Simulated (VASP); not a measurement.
# S (Fddd) in VASP: notebook, part 3 of 3

VASP 6.6.1. Earlier steps stand in the parts before.

## (5) Single point, r2SCAN (31.71 Å³/atom)

This run uses another cell than the first one, of 31.71 Å³/atom.

File POSCAR:

```
S
1.0
    0.0000000000      7.1892608426     12.4218744980
    5.6816409904      0.0000000000     12.4218744980
    5.6816409904      7.1892608426      0.0000000000
S
32
Direct
    0.0826281393      0.2614201607      0.2777146599
    0.3782370401      0.2777146599      0.2614201607
    0.2777146599      0.3782370401      0.0826281393
    0.2614201607      0.0826281393      0.3782370401
    0.1673718607      0.9885798393      0.9722853401
    0.8717629599      0.9722853401      0.9885798393
    0.9722853401      0.8717629599      0.1673718607
    0.9885798393      0.1673718607      0.8717629599
    0.3153609804      0.4443877537      0.3708354330
    0.8694158329      0.3708354330      0.4443877537
    0.3708354330      0.8694158329      0.3153609804
    0.4443877537      0.3153609804      0.8694158329
    0.9346390196      0.8056122463      0.8791645670
    0.3805841671      0.8791645670      0.8056122463
    0.8791645670      0.3805841671      0.9346390196
    0.8056122463      0.9346390196      0.3805841671
    0.4986253262      0.4065500324      0.2767087957
    0.8181158458      0.2767087957      0.4065500324
    0.2767087957      0.8181158458      0.4986253262
    0.4065500324      0.4986253262      0.8181158458
    0.7513746738      0.8434499676      0.9732912043
    0.4318841542      0.9732912043      0.8434499676
    0.9732912043      0.4318841542      0.7513746738
    0.8434499676      0.7513746738      0.4318841542
    0.4472203604      0.5621275580      0.1060577389
    0.8845943427      0.1060577389      0.5621275580
    0.1060577389      0.8845943427      0.4472203604
    0.5621275580      0.4472203604      0.8845943427
    0.8027796396      0.6878724420      0.1439422611
    0.3654056573      0.1439422611      0.6878724420
    0.1439422611      0.3654056573      0.8027796396
    0.6878724420      0.8027796396      0.3654056573
```

File INCAR.step1:

```
SYSTEM = S
PREC     = Accurate       ! precision mode
ENCUT    = 520            ! plane-wave cutoff, eV
ISMEAR   = 0              ! smearing method
SIGMA    = 0.05           ! smearing width, eV
LREAL    = Auto         
LASPH    = .True.         ! aspherical terms in the spheres
NELM     = 60             ! most SCF steps
NBANDS   = 118            ! bands
GGA      = PE             ! functional
ALGO     = Normal         ! electronic algorithm
EDIFF    = 1E-4           ! SCF threshold, eV
LWAVE    = .True.         ! write WAVECAR
LCHARG   = .False.        ! write CHGCAR
LUSENCCL = .False.
```

File INCAR.step2:

```
SYSTEM = S
PREC     = Accurate       ! precision mode
ENCUT    = 520            ! plane-wave cutoff, eV
EDIFF    = 1E-6           ! SCF threshold, eV
ISMEAR   = 0              ! smearing method
SIGMA    = 0.05           ! smearing width, eV
LREAL    = Auto         
LASPH    = .True.         ! aspherical terms in the spheres
NELM     = 60             ! most SCF steps
ALGO     = Normal         ! electronic algorithm
ISIF     = 2              ! what is computed and relaxed
LWAVE    = .False.        ! write WAVECAR
LCHARG   = .False.        ! write CHGCAR
METAGGA  = R2SCAN         ! meta-GGA
LMIXTAU  = .True.       
NBANDS   = 118            ! bands
ISTART   = 1            
LUSENCCL = .False.
```

File KPOINTS:

```
regular mesh
0
Gamma
  4 4 4
  0 0 0
```

Launch:

```sh
$ cat potpaw_PBE.64/S/POTCAR > POTCAR
$ cp INCAR.step1 INCAR
$ mpirun -np 1 vasp_std > vasp.out
$ cp INCAR.step2 INCAR
$ mpirun -np 1 vasp_std > vasp.out
```

Run time: 13 min. Hardware: 1 × NVIDIA H100 80GB with 1 thread of Intel Xeon Platinum 8481C at 2.70GHz (Sapphire Rapids), shared host; peak memory 2.9 GiB.

Results (log left out):

- Free energy: -256.8846 eV
- Pressure: -0.8 GPa
- Largest force: 0.150 eV/Å
- Band gap on the k mesh: 2.86 eV (least direct gap 2.95 eV)

Forces on the atoms (eV/Å):
```
S    0.078  0.109 -0.068
S    0.078 -0.109  0.068
S   -0.078  0.109  0.068
S   -0.078 -0.109 -0.068
S   -0.078 -0.109  0.068
S   -0.078  0.109 -0.068
S    0.078 -0.109 -0.068
S    0.078  0.109  0.068
S   -0.143  0.031  0.029
S   -0.143 -0.031 -0.029
S    0.143  0.031 -0.029
S    0.143 -0.031  0.029
S    0.143 -0.031 -0.029
S    0.143  0.031  0.029
S   -0.143 -0.031  0.029
S   -0.143  0.031 -0.029
S    0.052 -0.135 -0.030
S    0.052  0.135  0.030
S   -0.052 -0.135  0.030
S   -0.052  0.135 -0.030
S   -0.052  0.135  0.030
S   -0.052 -0.135 -0.030
S    0.052  0.135 -0.030
S    0.052 -0.135  0.030
S   -0.116  0.064 -0.069
S   -0.116 -0.064  0.069
S    0.116  0.064  0.069
S    0.116 -0.064 -0.069
S    0.116 -0.064  0.069
S    0.116  0.064 -0.069
S   -0.116 -0.064 -0.069
S   -0.116  0.064  0.069
```

Levels at points of the mesh, in eV from the valence-band top:
```tsv
k point	band 92	band 93	band 94	band 95	band 96	band 97	band 98	band 99	band 100	band 101
(0.00, 0.00, 0.00)	-0.59	-0.53	-0.52	-0.21	0.00	2.95	2.95	2.97	3.04	3.23
(0.50, 0.00, 0.00)	-0.55	-0.52	-0.43	-0.41	-0.13	2.92	2.99	3.03	3.08	3.16
(0.50, 0.50, 0.00)	-0.59	-0.56	-0.56	-0.08	-0.08	2.98	2.98	3.09	3.09	3.16
(0.50, 0.00, 0.50)	-0.55	-0.54	-0.54	-0.30	-0.30	2.96	2.96	3.03	3.03	3.18
(0.00, 0.50, 0.50)	-0.54	-0.50	-0.50	-0.32	-0.32	2.86	2.86	2.96	2.96	3.11
```

Caveat: the PAW data sets were made with another functional, which shifts forces and pressure a little. A k mesh can miss the band edges.

## (6) Single point, r2SCAN

File POSCAR:

```
S
1.0
    0.0000000000      7.2502642218     12.6543610827
    5.8447799659      0.0000000000     12.6543610827
    5.8447799659      7.2502642218      0.0000000000
S
32
Direct
    0.0831137081      0.2596059110      0.2784072565
    0.3788731244      0.2784072565      0.2596059110
    0.2784072565      0.3788731244      0.0831137081
    0.2596059110      0.0831137081      0.3788731244
    0.1668862919      0.9903940890      0.9715927435
    0.8711268756      0.9715927435      0.9903940890
    0.9715927435      0.8711268756      0.1668862919
    0.9903940890      0.1668862919      0.8711268756
    0.3208572939      0.4389781315      0.3654239893
    0.8747405853      0.3654239893      0.4389781315
    0.3654239893      0.8747405853      0.3208572939
    0.4389781315      0.3208572939      0.8747405853
    0.9291427061      0.8110218685      0.8845760107
    0.3752594147      0.8845760107      0.8110218685
    0.8845760107      0.3752594147      0.9291427061
    0.8110218685      0.9291427061      0.3752594147
    0.5012158594      0.4009483350      0.2731403114
    0.8246954942      0.2731403114      0.4009483350
    0.2731403114      0.8246954942      0.5012158594
    0.4009483350      0.5012158594      0.8246954942
    0.7487841406      0.8490516650      0.9768596886
    0.4253045058      0.9768596886      0.8490516650
    0.9768596886      0.4253045058      0.7487841406
    0.8490516650      0.7487841406      0.4253045058
    0.4490251308      0.5560305493      0.1061555783
    0.8887887416      0.1061555783      0.5560305493
    0.1061555783      0.8887887416      0.4490251308
    0.5560305493      0.4490251308      0.8887887416
    0.8009748692      0.6939694507      0.1438444217
    0.3612112584      0.1438444217      0.6939694507
    0.1438444217      0.3612112584      0.8009748692
    0.6939694507      0.8009748692      0.3612112584
```

File INCAR.step1:

```
SYSTEM = S
PREC = Accurate
ENCUT = 520
ISMEAR = 0
SIGMA = 0.05
LREAL = Auto
LASPH = .TRUE.
NELM = 100
NBANDS = 118
GGA = PE
ALGO = Normal
EDIFF = 1E-4
LWAVE = .TRUE.
LCHARG = .FALSE.
LUSENCCL = .FALSE.
```

File INCAR.step2:

```
SYSTEM = S
PREC = Accurate
ENCUT = 520
EDIFF = 1E-6
ISMEAR = 0
SIGMA = 0.05
LREAL = Auto
LASPH = .TRUE.
NELM = 100
ALGO = Normal
ISIF = 2
LWAVE = .FALSE.
LCHARG = .FALSE.
METAGGA = R2SCAN
LMIXTAU = .TRUE.
NBANDS = 118
ISTART = 1
LUSENCCL = .FALSE.
```

File KPOINTS:

```
Automatic mesh
0
G
  4 4 4
  0 0 0
```

Potentials or basis: VASP PAW PBE potentials, release 64 (S).

Launch:

```sh
$ cat potpaw_PBE.64/S/POTCAR > POTCAR
$ cp INCAR.step1 INCAR
$ mpirun -np 1 vasp_std > vasp.out
$ cp INCAR.step2 INCAR
$ mpirun -np 1 vasp_std > vasp.out
```

It took 13 min on 1 × NVIDIA H100 80GB with 1 thread of Intel Xeon Platinum 8481C at 2.70GHz (Sapphire Rapids), shared host; peak memory 2.9 GiB.

The run converged. Its results:

```
Free energy            : -256.7663 eV
Pressure               : -0.7 GPa
Largest force          : 0.116 eV/Å
Band gap on the k mesh : 2.93 eV (least direct gap 3.00 eV)
```

Forces on the atoms (eV/Å):
```
S    0.038  0.088 -0.066
S    0.038 -0.088  0.066
S   -0.038  0.088  0.066
S   -0.038 -0.088 -0.066
S   -0.038 -0.088  0.066
S   -0.038  0.088 -0.066
S    0.038 -0.088 -0.066
S    0.038  0.088  0.066
S   -0.112  0.011  0.020
S   -0.112 -0.011 -0.020
S    0.112  0.011 -0.020
S    0.112 -0.011  0.020
S    0.112 -0.011 -0.020
S    0.112  0.011  0.020
S   -0.112 -0.011  0.020
S   -0.112  0.011 -0.020
S    0.034 -0.108 -0.018
S    0.034  0.108  0.018
S   -0.034 -0.108  0.018
S   -0.034  0.108 -0.018
S   -0.034  0.108  0.018
S   -0.034 -0.108 -0.018
S    0.034  0.108 -0.018
S    0.034 -0.108  0.018
S   -0.079  0.027 -0.065
S   -0.079 -0.027  0.065
S    0.079  0.027  0.065
S    0.079 -0.027 -0.065
S    0.079 -0.027  0.065
S    0.079  0.027 -0.065
S   -0.079 -0.027 -0.065
S   -0.079  0.027  0.065
```

Stress tensor (GPa, compression positive):
```
-0.68  0.00  0.00
 0.00 -0.71  0.00
 0.00  0.00 -0.79
```

Levels at points of the mesh, in eV from the valence-band top:
| k point | band 92 | band 93 | band 94 | band 95 | band 96 | band 97 | band 98 | band 99 | band 100 | band 101 |
| --- | --- | --- | --- | --- | --- | --- | --- | --- | --- | --- |
| (0.00, 0.00, 0.00) | -0.59 | -0.54 | -0.50 | -0.17 | 0.00 | 3.00 | 3.00 | 3.00 | 3.11 | 3.24 |
| (0.50, 0.00, 0.00) | -0.54 | -0.51 | -0.40 | -0.38 | -0.10 | 2.99 | 3.06 | 3.07 | 3.11 | 3.19 |
| (0.50, 0.50, 0.00) | -0.58 | -0.53 | -0.53 | -0.07 | -0.07 | 3.04 | 3.04 | 3.12 | 3.12 | 3.21 |
| (0.50, 0.00, 0.50) | -0.53 | -0.49 | -0.49 | -0.29 | -0.29 | 3.03 | 3.03 | 3.11 | 3.11 | 3.20 |
| (0.00, 0.50, 0.50) | -0.52 | -0.46 | -0.46 | -0.31 | -0.31 | 2.93 | 2.93 | 3.03 | 3.03 | 3.18 |

Caveat: the PAW data sets were made with another functional, which shifts forces and pressure a little.

## (7) Summary

| cell | gap on the mesh (eV) | pressure (GPa) | largest force (eV/Å) |
| --- | --- | --- | --- |
| a = 14.584, b = 13.939, c = 9.313 Å, angles 74.7, 67.2, 38.0°, 32 atoms, atomic positions A | 2.93 | -0.7 | 0.12 |
| a = 14.045, b = 13.519, c = 8.491 Å, angles 75.5, 68.7, 35.8°, 32 atoms, atomic positions B | 2.50 | -0.4 | 0.12 |
| a = 14.017, b = 13.452, c = 8.560 Å, angles 75.5, 68.3, 36.2°, 32 atoms, atomic positions C | 2.52 | -0.4 | 0.10 |
| a = 14.352, b = 13.660, c = 9.163 Å, angles 75.1, 66.9, 38.1°, 32 atoms, atomic positions D | 2.86 | -0.8 | 0.15 |

Alike in all rows: task single point; level r2SCAN; potentials or basis VASP PAW PBE potentials, release 64 (S); no spin polarisation; k mesh 4 × 4 × 4; cutoff (eV) 520; smearing gaussian 0.05 eV.

Caveats: the PAW data sets were made with another functional, which shifts forces and pressure a little.

Absolute energies hang on the potentials; compare differences alone.
